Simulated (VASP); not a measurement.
# SnO in VASP: a series of runs, part 2 of 2

VASP 6.6.1. The steps go on from the part before.

## Step 3: Single point, PBE+D3(BJ) (layers slid over each other)

INCAR

```
SYSTEM = SnO
PREC = Accurate
ENCUT = 520
EDIFF = 1E-6
ISMEAR = 0
SIGMA = 0.05
LREAL = .FALSE.
LASPH = .TRUE.
NELM = 120
ALGO = Normal
ISIF = 2
LWAVE = .FALSE.
LCHARG = .FALSE.
LDIPOL = .TRUE.
IDIPOL = 3
DIPOL = 0.5 0.5 0.406
GGA = PE
IVDW = 12
NBANDS = 50
GGA_COMPAT = .FALSE.
NELMDL = -8
```

KPOINTS

```
Automatic mesh
0
G
  7 7 1
  0 0 0
```

POSCAR

```
SnO
1.0
    3.8201715376      0.0000000000      0.0000000000
    0.0000000000      3.8201715376      0.0000000000
    0.0000000000      0.0000000000     22.2260699824
Sn O
4 4
Direct
    0.5000000000      0.0000000000      0.2024649434
    0.0000000000      0.5000000000      0.3087831091
    0.1250000000      0.6250000000      0.5022496105
    0.6250000000      0.1250000000      0.6085677762
    0.0000000000      0.0000000000      0.2556240262
    0.5000000000      0.5000000000      0.2556240262
    0.6250000000      0.6250000000      0.5554086933
    0.1250000000      0.1250000000      0.5554086933
```

Potentials or basis: VASP PAW PBE potentials, release 64 (Sn_d, O).

Started as:

```console
$ cat potpaw_PBE.64/Sn_d/POTCAR potpaw_PBE.64/O/POTCAR > POTCAR
$ mpirun -np 1 vasp_std > vasp.out
```

OUTCAR:

```text
SYSTEM = SnO
   PREC = Accurate
   ENCUT = 520
   EDIFF = 1E-6
   ISMEAR = 0
   LREAL = .FALSE.
   LASPH = .TRUE.
   NELM = 120
   ISIF = 2
   GGA = PE
   IVDW = 12
   NELMDL = -8
 IVDW          = 12

 ion  position               nearest neighbor table
   1  0.500  0.000  0.202-   5 2.25   6 2.25   6 2.25   5 2.25   2 3.59   2 3.59   2 3.59   2 3.59

   2  0.000  0.500  0.309-   5 2.25   6 2.25   5 2.25   6 2.25   1 3.59   1 3.59   1 3.59   1 3.59

   3  0.125  0.625  0.502-   7 2.25   8 2.25   8 2.25   7 2.25   4 3.59   4 3.59   4 3.59   4 3.59

   4  0.625  0.125  0.609-   7 2.25   8 2.25   7 2.25   8 2.25   3 3.59   3 3.59   3 3.59   3 3.59

   5  0.000  0.000  0.256-   1 2.25   1 2.25   2 2.25   2 2.25
   6  0.500  0.500  0.256-   1 2.25   1 2.25   2 2.25   2 2.25
   7  0.625  0.625  0.555-   3 2.25   3 2.25   4 2.25   4 2.25
   8  0.125  0.125  0.555-   3 2.25   3 2.25   4 2.25   4 2.25

  LATTYP: Found a simple tetragonal cell.
 ALAT       =     3.8201715376
 C/A-ratio  =     5.8180816656

  Lattice vectors:

 A1 = (   3.8201715376,   0.0000000000,   0.0000000000)
 A2 = (   0.0000000000,   3.8201715376,   0.0000000000)
 A3 = (   0.0000000000,   0.0000000000,  22.2260699824)

Analysis of symmetry for initial positions (statically):
=====================================================================
 Subroutine PRICEL returns:
 Original cell was already a primitive cell.

 Routine SETGRP: Setting up the symmetry group for a
 simple tetragonal supercell.

 Subroutine GETGRP returns: Found  4 space group operations
 (whereof  1 operations were pure point group operations)
 out of a pool of 16 trial point group operations.

The static configuration has the point symmetry C_1 .
 The point group associated with its full space group is C_2h.

Analysis of symmetry for dynamics (positions and initial velocities):
=====================================================================
 Subroutine PRICEL returns:
 Original cell was already a primitive cell.

 Routine SETGRP: Setting up the symmetry group for a
 simple tetragonal supercell.

 Subroutine GETGRP returns: Found  4 space group operations
 (whereof  1 operations were pure point group operations)
 out of a pool of 16 trial point group operations.

The dynamic configuration has the point symmetry C_1 .
 The point group associated with its full space group is C_2h.

 Subroutine INISYM returns: Found  4 space group operations
 (whereof  1 operations are pure point group operations),
 and found     1 'primitive' translations

----------------------------------------------------------------------------------------

                                     Primitive cell

  volume of cell :     324.3608

  direct lattice vectors                    reciprocal lattice vectors
     3.820171538  0.000000000  0.000000000     0.261768350  0.000000000  0.000000000
     0.000000000  3.820171538  0.000000000     0.000000000  0.261768350  0.000000000
     0.000000000  0.000000000 22.226069982     0.000000000  0.000000000  0.044992210

  length of vectors
[... 66 lines left out ...]
 -0.428571  0.428571  0.000000      2.000000
   k-points           NKPTS =     16   k-points in BZ     NKDIM =     16   number of bands    NBANDS=     50
   number of dos      NEDOS =    301   number of ions     NIONS =      8
   total plane-waves  NPLWV = 131712
   dimension x,y,z NGX =    28 NGY =   28 NGZ =  168
   dimension x,y,z NGXF=    56 NGYF=   56 NGZF=  336
   ions per type =               4   4
   NGX,Y,Z   is equivalent  to a cutoff of  12.19, 12.19, 12.57 a.u.
   NGXF,Y,Z  is equivalent  to a cutoff of  24.37, 24.37, 25.13 a.u.
 SYSTEM =  SnO
   PREC   = accura    normal or accurate (medium, high low for compatibility)
   ISTART =      0    job   : 0-new  1-cont  2-samecut
   ICHARG =      2    charge: 1-file 2-atom 10-const
   ISPIN  =      1    spin polarized calculation?
   LNONCOLLINEAR =      F non collinear calculations
   LSORBIT =      F    spin-orbit coupling
   LASPH  =      T    aspherical Exc in radial PAW
   ENCUT  =  520.0 eV  38.22 Ry    6.18 a.u.   7.10  7.10 41.33*2*pi/ulx,y,z
   NELM   =    120;   NELMIN=  2; NELMDL= -8     # of ELM steps
   EDIFF  = 0.1E-05   stopping-criterion for ELM
   LREAL  =      F    real-space projection
   EDIFFG = 0.1E-04   stopping-criterion for IOM
   NSW    =      0    number of steps for IOM
   IBRION =     -1    ionic relax: 0-MD 1-quasi-New 2-CG
   NFREE  =      0    steps in history (QN), initial steepest desc. (CG)
   ISIF   =      2    stress and relaxation
   ISYM   =      2    0-nonsym 1-usesym 2-fastsym
   POTIM  = 0.5000    time-step for ionic-motion
   TEBEG  =    0.0;   TEEND  =   0.0 temperature during run
   PSTRESS=    0.0 pullay stress
   NELECT =      80.0000    total number of electrons
   NUPDOWN=      -1.0000    fix difference up-down
   EMIN   =  10.00;   EMAX   =-10.00  energy-range for DOS
   EFERMI =   0.00;   METHOD = LEGACY
   ISMEAR =     0;   SIGMA  =   0.05  broadening in eV -4-tet -1-fermi 0-gaus
   EFERMI_NEDOS =   21; number of points for ismear=-14 and -15
   IALGO  =     38    algorithm
   IMIX   =      4    mixing-type and parameters
     AMIX     =   0.40;   BMIX     =  1.00
     AMIX_MAG =   1.60;   BMIX_MAG =  1.00
  volume/ion in A,a.u.               =      40.55       273.61
  Fermi-wavevector in a.u.,A,eV,Ry     =   1.026665  1.940115 14.341094  1.054041
  Thomas-Fermi vector in A             =   2.160569
   LORBIT       =      0    0 simple, 1 ext, 2 COOP (PROOUT), +10 PAW based schemes
   GGA     = PE    functional components
   LHFCALC =     F    Hartree Fock is set to
   AEXX    =    0.0000 exact exchange contribution
   IVDW    =    12    specifies the selected vdW correction
   LEPSILON=     F    determine dielectric tensor
   LRPA    =     F    only Hartree local field effects (RPA)
 non-spin polarized calculation
 Gauss-broadening in eV      SIGMA  =   0.05
  energy-cutoff  :      520.00
  volume of cell :      324.36
 maximum number of plane-waves:      8769
   NGX = 15   NGY = 15   NGZ = 83

 dipolmoment           0.000000      0.000000      0.000096 electrons x Angstroem

 number of electron      79.9999971 magnetization

 dipolmoment           0.000000      0.000000     -0.000002 electrons x Angstroem

 Free energy of the ion-electron system (eV)
  ---------------------------------------------------
  ext. energy  EPLUGINS =         0.00000000
  ---------------------------------------------------
  free energy    TOTEN  =       -45.14180353 eV

  energy without entropy =      -45.14180353  energy(sigma->0) =      -45.14180353

 E-fermi :   0.0717     XC(G=0):  -5.3267

 val. band max:       -0.2066223653   @ k =  -0.1429   0.1429   0.0000
 cond. band min:       2.3253945462   @ k =   0.4286   0.0000   0.0000
 fundamental gap:      2.5320169115
 Fermi energy:         0.0716575674

 k-point     1 :       0.0000    0.0000    0.0000
  band No.  band energies     occupation
      1     -21.0446      2.00000
      2     -21.0446      2.00000
      3     -20.6840      2.00000
      4     -20.6839      2.00000
      5     -20.6467      2.00000
      6     -20.6466      2.00000
[... 837 lines left out ...]
     49       5.9616      0.00000
     50       6.1786      0.00000

------------------------ aborting loop because EDIFF is reached ----------------------------------------

 vacuum level on the upper side and lower side of the slab       (xc-potential included)        -0.184        -0.183

 Edisp (eV)   -1.22896

 E8    (eV) :    -0.5431

  FORCE on cell =-STRESS in cart. coord.  units (eV):
  Direction    XX          YY          ZZ          XY          YZ          ZX
  --------------------------------------------------------------------------------------
  -------------------------------------------------------------------------------------
  Total       0.22211     0.22211     0.26902     0.01097     0.14133     0.14133
  in kB       1.09713     1.09713     1.32885     0.05421     0.69809     0.69809
  external pressure =        1.17 kB  Pullay stress =        0.00 kB

 VOLUME and BASIS-vectors are now :
 -----------------------------------------------------------------------------
  energy-cutoff  :      520.00
  volume of cell :      324.36
      direct lattice vectors                 reciprocal lattice vectors
     3.820171538  0.000000000  0.000000000     0.261768350  0.000000000  0.000000000
     0.000000000  3.820171538  0.000000000     0.000000000  0.261768350  0.000000000
     0.000000000  0.000000000 22.226069982     0.000000000  0.000000000  0.044992210

 POSITION                                       TOTAL-FORCE (eV/Angst)
 -----------------------------------------------------------------------------------
      1.91009      0.00000      4.50000        -0.002619     -0.002619     -0.084871
      0.00000      1.91009      6.86303        -0.014483     -0.014483      0.077306
      0.47752      2.38761     11.16303         0.014483      0.014483     -0.077306
      2.38761      0.47752     13.52607         0.002619      0.002619      0.084871
      0.00000      0.00000      5.68152         0.005246     -0.013548      0.000565
      1.91009      1.91009      5.68152        -0.013548      0.005246      0.000565
      2.38761      2.38761     12.34455         0.013548     -0.005246     -0.000565
      0.47752      0.47752     12.34455        -0.005246      0.013548     -0.000565
 -----------------------------------------------------------------------------------
    total drift:                               -0.000000     -0.000000     -0.000156

  FREE ENERGIE OF THE ION-ELECTRON SYSTEM (eV)
  ---------------------------------------------------
  free  energy   TOTEN  =       -46.3707652283 eV

  energy  without entropy=      -46.3707652283  energy(sigma->0) =      -46.37076523

 vacuum level on the upper side and lower side of the slab         4.790         4.793
```

Wall time 8.5 min (1 thread of Oxide Virtual Turin-like, shared host); peak memory 0.42 GiB.

What came out:

```yaml
Free_energy: -46.3708 eV
Largest_force: 0.085 eV/Å
Band_gap_on_the_k_mesh: 2.53 eV (least direct gap 2.57 eV)
Dispersion_energy_per_atom: -0.154 eV
```

Forces in eV/Å, atoms in the order of the input:
```
Sn  -0.003 -0.003 -0.085
Sn  -0.014 -0.014  0.077
Sn   0.014  0.014 -0.077
Sn   0.003  0.003  0.085
O    0.005 -0.014  0.001
O   -0.014  0.005  0.001
O    0.014 -0.005 -0.001
O   -0.005  0.014 -0.001
```

Caveat: the cell differs from its parent crystal (layers slid over each other); spin-orbit coupling is left out, which moves the levels of the heavy elements.

## Step 4: Single point, PBE+D3(BJ) (layers slid over each other)

INCAR

```
  PREC = Accurate
  ENCUT = 520
  EDIFF = 1E-6
  ISMEAR = 0
  SIGMA = 0.05
  LREAL = F
  LASPH = T
  NELM = 120
  ALGO = Normal
  ISIF = 2
  LWAVE = F
  LCHARG = T
  LDIPOL = T
  IDIPOL = 3
  DIPOL = 0.5 0.5 0.428
  GGA = PE
  IVDW = 12
  LELF = T
  LVHAR = T
  LVACPOTAV = T
  NBANDS = 50
  GGA_COMPAT = F
  NELMDL = -8
```

KPOINTS

```
Automatic mesh
0
Gamma
  7 7 1
```

POSCAR

```
SnO
1.0
    3.8201715376      0.0000000000      0.0000000000
    0.0000000000      3.8201715376      0.0000000000
    0.0000000000      0.0000000000     22.2260699824
Sn O
4 4
Direct
    0.5000000000      0.0000000000      0.2024649434
    0.0000000000      0.5000000000      0.3087831091
    0.3750000000      0.8750000000      0.5472418201
    0.8750000000      0.3750000000      0.6535599858
    0.0000000000      0.0000000000      0.2556240262
    0.5000000000      0.5000000000      0.2556240262
    0.8750000000      0.8750000000      0.6004009030
    0.3750000000      0.3750000000      0.6004009030
```

Started as:

```console
$ cat potpaw_PBE.64/Sn_d/POTCAR potpaw_PBE.64/O/POTCAR > POTCAR
$ mpirun -np 1 vasp_std > vasp.out
```

Run time: 10 min. Hardware: 1 thread of Oxide Virtual Turin-like, shared host; peak memory 0.42 GiB.

The run converged. Its results:

- Free energy: -46.3376 eV
- Largest force: 0.139 eV/Å
- Band gap on the k mesh: 2.76 eV (least direct gap 2.79 eV)
- Dispersion energy per atom: -0.146 eV

Forces on the atoms (eV/Å):
```
Sn   0.000  0.000 -0.091
Sn   0.000  0.000  0.139
Sn   0.000  0.000 -0.139
Sn   0.000  0.000  0.091
O    0.000 -0.001  0.003
O   -0.001  0.000  0.003
O    0.001  0.000 -0.003
O    0.000  0.001 -0.003
```

Levels at points of the mesh, in eV from the valence-band top:
```tsv
k point	band 37	band 38	band 39	band 40	band 41	band 42	band 43	band 44
(0.00, 0.00, 0.00)	-1.76	-1.76	-0.23	-0.03	2.76	3.05	3.06	3.51
```

Caveat: the cell differs from its parent crystal (layers slid over each other); spin-orbit coupling is left out, which moves the levels of the heavy elements.

## Step 5: The runs side by side

```tsv
cell	gap on the mesh (eV)	largest force (eV/Å)
as given, atomic positions A	2.66	0.16
as given, atomic positions B	2.53	0.08
as given, atomic positions C	2.76	0.14
```

Alike in all rows: task single point; level PBE+D3(BJ); potentials or basis VASP PAW PBE potentials, release 64 (Sn_d, O); no spin polarisation; k mesh 7 × 7 × 1; cutoff (eV) 520; smearing gaussian 0.05 eV.

Caveats: spin-orbit coupling is left out, which moves the levels of the heavy elements.

Absolute energies hang on the potentials; compare differences alone.
